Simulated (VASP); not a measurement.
# SrO (Fm-3m) in VASP: further runs

Runs on SrO. Level: PBE. Tasks: single point, relaxation of volume and atoms at fixed shape.

Program: VASP 6.6.1. These are calculated values, not measurements. Logs are shortened: lines on timing, memory, paths and dates and some standing lists are left out, and cuts for length are marked.

## Step 1: The cell of the first run

The structure is cubic, space group Fm-3m (No. 225). The conventional cell has a = 5.194 Å, b = 5.194 Å, c = 5.194 Å, α = 90.00°, β = 90.00°, γ = 90.00°. Within 3.4 Å of Sr (site symmetry m-3m) lie 6 O at 2.60 Å. Within 3.4 Å of O (site symmetry m-3m) lie 6 Sr at 2.60 Å.

## Step 2: Single point, PBE

INCAR reads:

```
PREC = Accurate
ENCUT = 600
EDIFF = 1E-6
ISMEAR = 0
SIGMA = 0.01
LREAL = F
LASPH = T
NELM = 120
ALGO = Normal
ISIF = 2
LWAVE = F
LCHARG = F
GGA = PE
NBANDS = 15
GGA_COMPAT = F
```

KPOINTS reads:

```
regular mesh
0
Gamma
  8 8 8
```

POSCAR reads:

```
SrO
1.0
    3.6728552423      0.0000000000      0.0000000000
    1.8364276212      3.1807859443      0.0000000000
    1.8364276212      1.0602619814      2.9988737476
Sr O
1 1
Direct
    0.5000000000      0.5000000000      0.5000000000
    0.0000000000      0.0000000000      0.0000000000
```

Potentials or basis: VASP PAW PBE potentials, release 64 (Sr_sv, O).

Run with:

```
cat potpaw_PBE.64/Sr_sv/POTCAR potpaw_PBE.64/O/POTCAR > POTCAR
mpirun -np 1 vasp_std > vasp.out
```

OUTCAR:

```text
PREC = Accurate
   ENCUT = 600
   EDIFF = 1E-6
   ISMEAR = 0
   LREAL = F
   LASPH = T
   NELM = 120
   ISIF = 2
   GGA = PE

 ion  position               nearest neighbor table
   1  0.500  0.500  0.500-   2 2.60   2 2.60   2 2.60   2 2.60   2 2.60   2 2.60
   2  0.000  0.000  0.000-   1 2.60   1 2.60   1 2.60   1 2.60   1 2.60   1 2.60

  LATTYP: Found a face centered cubic cell.
 ALAT       =     5.1942016964

  Lattice vectors:

 A1 = (   3.6728552423,   0.0000000000,   0.0000000000)
 A2 = (   1.8364276212,   3.1807859443,   0.0000000000)
 A3 = (   1.8364276212,   1.0602619814,   2.9988737476)

Analysis of symmetry for initial positions (statically):
=====================================================================
 Subroutine PRICEL returns:
 Original cell was already a primitive cell.

 Routine SETGRP: Setting up the symmetry group for a
 face centered cubic supercell.

 Subroutine GETGRP returns: Found 48 space group operations
 (whereof 48 operations were pure point group operations)
 out of a pool of 48 trial point group operations.

The static configuration has the point symmetry O_h .

Analysis of symmetry for dynamics (positions and initial velocities):
=====================================================================
 Subroutine PRICEL returns:
 Original cell was already a primitive cell.

 Routine SETGRP: Setting up the symmetry group for a
 face centered cubic supercell.

 Subroutine GETGRP returns: Found 48 space group operations
 (whereof 48 operations were pure point group operations)
 out of a pool of 48 trial point group operations.

The dynamic configuration has the point symmetry O_h .

 Subroutine INISYM returns: Found 48 space group operations
 (whereof 48 operations are pure point group operations),
 and found     1 'primitive' translations

----------------------------------------------------------------------------------------

                                     Primitive cell

  volume of cell :      35.0345

  direct lattice vectors                    reciprocal lattice vectors
     3.672855242  0.000000000  0.000000000     0.272267741 -0.157193854 -0.111152840
     1.836427621  3.180785944  0.000000000     0.000000000  0.314387707 -0.111152840
     1.836427621  1.060261981  2.998873748     0.000000000  0.000000000  0.333458519

  length of vectors
     3.672855242  3.672855242  3.672855242     0.333458519  0.333458519  0.333458519

  position of ions in fractional coordinates (direct lattice)
     0.500000000  0.500000000  0.500000000
     0.000000000  0.000000000  0.000000000

  ion indices of the primitive-cell ions
   primitive index   ion index
                 1           1
                 2           2

----------------------------------------------------------------------------------------

 KPOINTS: regular mesh

Automatic generation of k-mesh.
 Grid dimensions read from file:
 generate k-points for:    8    8    8

 Generating k-lattice:

  Cartesian coordinates                     Fractional coordinates (reciprocal lattice)
     0.034033468 -0.019649232 -0.013894105     0.125000000  0.000000000  0.000000000
     0.000000000  0.039298463 -0.013894105     0.000000000  0.125000000  0.000000000
     0.000000000  0.000000000  0.041682315     0.000000000  0.000000000  0.125000000

  Length of vectors
     0.041682315  0.041682315  0.041682315

  Shift w.r.t. Gamma in fractional coordinates (k-lattice)
     0.000000000  0.000000000  0.000000000

 Subroutine IBZKPT returns following result:
 ===========================================

 Found     29 irreducible k-points:

 Following reciprocal coordinates:
            Coordinates               Weight
  0.000000  0.000000  0.000000      1.000000
  0.125000  0.000000  0.000000      8.000000
  0.250000  0.000000  0.000000      8.000000
  0.375000 -0.000000  0.000000      8.000000
  0.500000  0.000000  0.000000      4.000000
  0.125000  0.125000  0.000000      6.000000
[... 16 lines left out ...]
  0.500000  0.250000  0.125000     48.000000
 -0.375000  0.250000  0.125000     24.000000
 [... further k-points ...]
   k-points           NKPTS =     29   k-points in BZ     NKDIM =     29   number of bands    NBANDS=     15
   number of dos      NEDOS =    301   number of ions     NIONS =      2
   total plane-waves  NPLWV =  27000
   dimension x,y,z NGX =    30 NGY =   30 NGZ =   30
   dimension x,y,z NGXF=    60 NGYF=   60 NGZF=   60
   ions per type =               1   1
   NGX,Y,Z   is equivalent  to a cutoff of  13.58, 13.58, 13.58 a.u.
   NGXF,Y,Z  is equivalent  to a cutoff of  27.16, 27.16, 27.16 a.u.
 SYSTEM =  unknown system
   PREC   = accura    normal or accurate (medium, high low for compatibility)
   ISTART =      0    job   : 0-new  1-cont  2-samecut
   ICHARG =      2    charge: 1-file 2-atom 10-const
   ISPIN  =      1    spin polarized calculation?
   LNONCOLLINEAR =      F non collinear calculations
   LSORBIT =      F    spin-orbit coupling
   LASPH  =      T    aspherical Exc in radial PAW
   ENCUT  =  600.0 eV  44.10 Ry    6.64 a.u.   7.34  7.34  7.34*2*pi/ulx,y,z
   NELM   =    120;   NELMIN=  2; NELMDL= -5     # of ELM steps
   EDIFF  = 0.1E-05   stopping-criterion for ELM
   LREAL  =      F    real-space projection
   EDIFFG = 0.1E-04   stopping-criterion for IOM
   NSW    =      0    number of steps for IOM
   IBRION =     -1    ionic relax: 0-MD 1-quasi-New 2-CG
   NFREE  =      0    steps in history (QN), initial steepest desc. (CG)
   ISIF   =      2    stress and relaxation
   ISYM   =      2    0-nonsym 1-usesym 2-fastsym
   POTIM  = 0.5000    time-step for ionic-motion
   TEBEG  =    0.0;   TEEND  =   0.0 temperature during run
   PSTRESS=    0.0 pullay stress
   NELECT =      16.0000    total number of electrons
   NUPDOWN=      -1.0000    fix difference up-down
   EMIN   =  10.00;   EMAX   =-10.00  energy-range for DOS
   EFERMI =   0.00;   METHOD = LEGACY
   ISMEAR =     0;   SIGMA  =   0.01  broadening in eV -4-tet -1-fermi 0-gaus
   EFERMI_NEDOS =   21; number of points for ismear=-14 and -15
   IALGO  =     38    algorithm
   IMIX   =      4    mixing-type and parameters
     AMIX     =   0.40;   BMIX     =  1.00
     AMIX_MAG =   1.60;   BMIX_MAG =  1.00
  volume/ion in A,a.u.               =      17.52       118.21
  Fermi-wavevector in a.u.,A,eV,Ry     =   1.260712  2.382401 21.625041  1.589396
  Thomas-Fermi vector in A             =   2.394208
   LORBIT       =      0    0 simple, 1 ext, 2 COOP (PROOUT), +10 PAW based schemes
   GGA     = PE    functional components
   LHFCALC =     F    Hartree Fock is set to
   AEXX    =    0.0000 exact exchange contribution
   IVDW    =     0    specifies the selected vdW correction
   LEPSILON=     F    determine dielectric tensor
   LRPA    =     F    only Hartree local field effects (RPA)
 non-spin polarized calculation
 Gauss-broadening in eV      SIGMA  =   0.01
  energy-cutoff  :      600.00
  volume of cell :       35.03
 maximum number of plane-waves:      1211
 NGX is ok and might be reduce to    30

 number of electron      16.0000000 magnetization

 Free energy of the ion-electron system (eV)
  ---------------------------------------------------
  ext. energy  EPLUGINS =         0.00000000
  ---------------------------------------------------
  free energy    TOTEN  =       -12.05622631 eV

  energy without entropy =      -12.05622631  energy(sigma->0) =      -12.05622631

 E-fermi :   1.5986     XC(G=0):  -9.8839

 val. band max:        1.5213289006   @ k =   0.0000   0.0000   0.0000
 cond. band min:       4.8027203344   @ k =   0.5000   0.5000   0.0000
 fundamental gap:      3.2813914338
 Fermi energy:         1.5985802282

 k-point     1 :       0.0000    0.0000    0.0000
  band No.  band energies     occupation
      1     -30.9748      2.00000
      2     -13.5304      2.00000
      3     -12.6426      2.00000
      4     -12.6426      2.00000
      5     -12.6426      2.00000
      6       1.5213      2.00000
      7       1.5213      2.00000
      8       1.5213      2.00000
      9       5.2924      0.00000
     10       7.6652      0.00000
     11       7.6652      0.00000
     12       7.6652      0.00000
     13       9.7650      0.00000
     14       9.7650      0.00000
     15      14.0846      0.00000

 k-point     2 :       0.1250    0.0000    0.0000
  band No.  band energies     occupation
      1     -30.9574      2.00000
      2     -13.9028      2.00000
      3     -12.6540      2.00000
      4     -12.6540      2.00000
      5     -12.3138      2.00000
      6       1.0769      2.00000
      7       1.3352      2.00000
      8       1.3352      2.00000
      9       5.9793      0.00000
     10       7.5177      0.00000
     11       7.9603      0.00000
     12       7.9603      0.00000
     13      10.1518      0.00000
     14      10.1518      0.00000
     15      15.0470      0.00000

 k-point     3 :       0.2500    0.0000    0.0000
  band No.  band energies     occupation
      1     -30.9150      2.00000
      2     -14.4552      2.00000
      3     -12.6812      2.00000
      4     -12.6812      2.00000
      5     -11.8673      2.00000
      6       0.2738      2.00000
      7       0.9319      2.00000
      8       0.9319      2.00000
      9       7.3730      0.00000
     10       7.5600      0.00000
     11       8.7597      0.00000
     12       8.7597      0.00000
     13      11.1224      0.00000
     14      11.1224      0.00000
     15      16.9420      0.00000

 k-point     4 :       0.3750   -0.0000    0.0000
  band No.  band energies     occupation
      1     -30.8720      2.00000
      2     -14.8610      2.00000
      3     -12.7079      2.00000
      4     -12.7079      2.00000
      5     -11.5675      2.00000
      6      -0.3573      2.00000
      7       0.5776      2.00000
      8       0.5776      2.00000
      9       7.7280      0.00000
     10       9.0151      0.00000
     11       9.7285      0.00000
     12       9.7285      0.00000
     13      12.3355      0.00000
     14      12.3355      0.00000
     15      16.6249      0.00000
[... 307 lines left out ...]
 k-point    22 :       0.3750    0.2500    0.1250
  band No.  band energies     occupation
      1     -30.8841      2.00000
      2     -14.4770      2.00000
      3     -12.8768      2.00000
      4     -12.7349      2.00000
      5     -11.9023      2.00000
      6       0.0945      2.00000
      7       0.8552      2.00000
      8       1.2423      2.00000
      9       6.5397      0.00000
     10       7.8391      0.00000
     11       9.6050      0.00000
     12       9.9272      0.00000
     13      11.2822      0.00000
     14      12.0414      0.00000
     15      17.6928      0.00000

 k-point    23 :       0.5000    0.2500    0.1250
  band No.  band energies     occupation
      1     -30.8501      2.00000
      2     -14.6382      2.00000
      3     -12.9727      2.00000
      4     -12.8009      2.00000
      5     -11.8279      2.00000
      6       0.0169      2.00000
      7       0.6279      2.00000
      8       1.0027      2.00000
      9       7.0186      0.00000
     10       8.5157      0.00000
     11      10.2142      0.00000
     12      10.4235      0.00000
     13      12.3282      0.00000
     14      13.2587      0.00000
     15      15.4568      0.00000

 k-point    24 :      -0.3750    0.2500    0.1250
  band No.  band energies     occupation
      1     -30.8359      2.00000
      2     -14.7018      2.00000
      3     -12.9937      2.00000
      4     -12.8490      2.00000
      5     -11.7984      2.00000
      6      -0.0169      2.00000
      7       0.6859      2.00000
      8       0.7498      2.00000
      9       7.7785      0.00000
     10       8.1335      0.00000
     11      10.5764      0.00000
     12      10.8236      0.00000
     13      12.8333      0.00000
     14      14.1322      0.00000
     15      14.5015      0.00000

 [... further k-points ...]

------------------------ aborting loop because EDIFF is reached ----------------------------------------

  FORCE on cell =-STRESS in cart. coord.  units (eV):
  Direction    XX          YY          ZZ          XY          YZ          ZX
  --------------------------------------------------------------------------------------
  -------------------------------------------------------------------------------------
  Total        0.1011009      0.1011009      0.1011009      0.0000000     -0.0000000      0.0000000
  in kB        4.6234804      4.6234804      4.6234804      0.0000000     -0.0000000      0.0000000
  external PRESSURE =       4.6234804 kB  Pullay stress =       0.0000000 kB

 VOLUME and BASIS-vectors are now :
 -----------------------------------------------------------------------------
  energy-cutoff  :      600.00
  volume of cell :       35.03
      direct lattice vectors                 reciprocal lattice vectors
     3.672855242  0.000000000  0.000000000     0.272267741 -0.157193854 -0.111152840
     1.836427621  3.180785944  0.000000000     0.000000000  0.314387707 -0.111152840
     1.836427621  1.060261981  2.998873748     0.000000000  0.000000000  0.333458519

 POSITION                                       TOTAL-FORCE (eV/Angst)
 -----------------------------------------------------------------------------------
      3.67286      2.12052      1.49944        -0.000000      0.000000      0.000000
      0.00000      0.00000      0.00000         0.000000     -0.000000      0.000000
 -----------------------------------------------------------------------------------
    total drift:                                0.000000      0.000000     -0.000000

  FREE ENERGIE OF THE ION-ELECTRON SYSTEM (eV)
  ---------------------------------------------------
  free  energy   TOTEN  =       -12.0562263125 eV

  energy  without entropy=      -12.0562263125  energy(sigma->0) =      -12.05622631
```

It took 9.6 s on 1 thread of Intel Xeon 6975P-C (Granite Rapids), shared host; peak memory 0.18 GiB.

What came out:

- Free energy: -12.0562 eV
- Pressure: 0.5 GPa
- Band gap on the k mesh: 3.28 eV (least direct gap 3.39 eV)

A k mesh can miss the band edges. As with any semilocal functional, this PBE gap is likely too small.

## Step 3: Relaxation of volume and atoms at fixed shape, PBE

This run uses another cell than the first one, of 16.90 Å³/atom.

INCAR reads:

```
ALGO = Normal
EDIFF = 1E-7
EDIFFG = -0.02
ENCUT = 600
GGA = PE
GGA_COMPAT = False
IBRION = 2
ISIF = 8
ISMEAR = 0
LASPH = True
LCHARG = False
LREAL = False
LWAVE = False
NELM = 120
NELMIN = 4
NSW = 80
PREC = Accurate
SIGMA = 0.01
```

KPOINTS reads:

```
k-points
0
Gamma
  8 8 8
```

POSCAR reads:

```
SrO
1.0
    3.6292960000      0.0000000000      0.0000000000
    1.8146480000      3.1430625339      0.0000000000
    1.8146480000      1.0476875113      2.9633077752
Sr O
1 1
Direct
    0.5000000000      0.5000000000      0.5000000000
    0.0000000000      0.0000000000      0.0000000000
```

Potentials or basis: VASP PAW PBE potentials, release 64 (Sr_sv, O).

Run with:

```
cat potpaw_PBE.64/Sr_sv/POTCAR potpaw_PBE.64/O/POTCAR > POTCAR
mpirun -np 1 vasp_std > vasp.out
```

Run time: 24 s. Hardware: 1 thread of Intel Xeon 6975P-C (Granite Rapids), shared host; peak memory 0.18 GiB.

Results (log left out):

```yaml
Free_energy: -12.0551 eV
Relaxed_volume: 17.62 Å³/atom
Relaxed_cell: a = 3.680 Å, b = 3.680 Å, c = 3.680 Å, α = 60.00°, β = 60.00°, γ = 60.00°
Space_group_after_relaxing_to_0.1_Å: Fm-3m (No. 225)
Energy_gained_by_relaxing: 8.2 meV/atom
Ionic_steps: 3
Pressure_after_relaxing: 0.0 GPa
Band_gap_on_the_k_mesh: 3.28 eV (least direct gap 3.39 eV)
```

The path:
```tsv
step	energy change (eV)	largest force (eV/Å)	pressure (GPa)	volume (Å³)
1	0.0000	0.0000	3.83	33.80
2	-0.0140	0.0000	-1.33	35.82
3	-0.0165	0.0000	0.01	35.23
```

Final structure:
```
Sr O
1.0
     3.67974    0.00000    0.00000
     1.83987    3.18675    0.00000
     1.83987    1.06225    3.00450
Sr O
1 1
Cartesian
  3.6797 2.1245 1.5022
  0.0000 0.0000 0.0000
```

Levels at points of the mesh, in eV from the valence-band top:
| k point | band 6 | band 7 | band 8 | band 9 | band 10 | band 11 |
| --- | --- | --- | --- | --- | --- | --- |
| (0.00, 0.00, 0.00) | 0.00 | 0.00 | 0.00 | 3.73 | 6.13 | 6.13 |
| (0.50, 0.00, 0.00) | -2.10 | -1.07 | -1.07 | 6.40 | 8.17 | 8.64 |
| (0.50, 0.50, 0.00) | -0.49 | -0.11 | -0.11 | 3.28 | 7.53 | 9.94 |
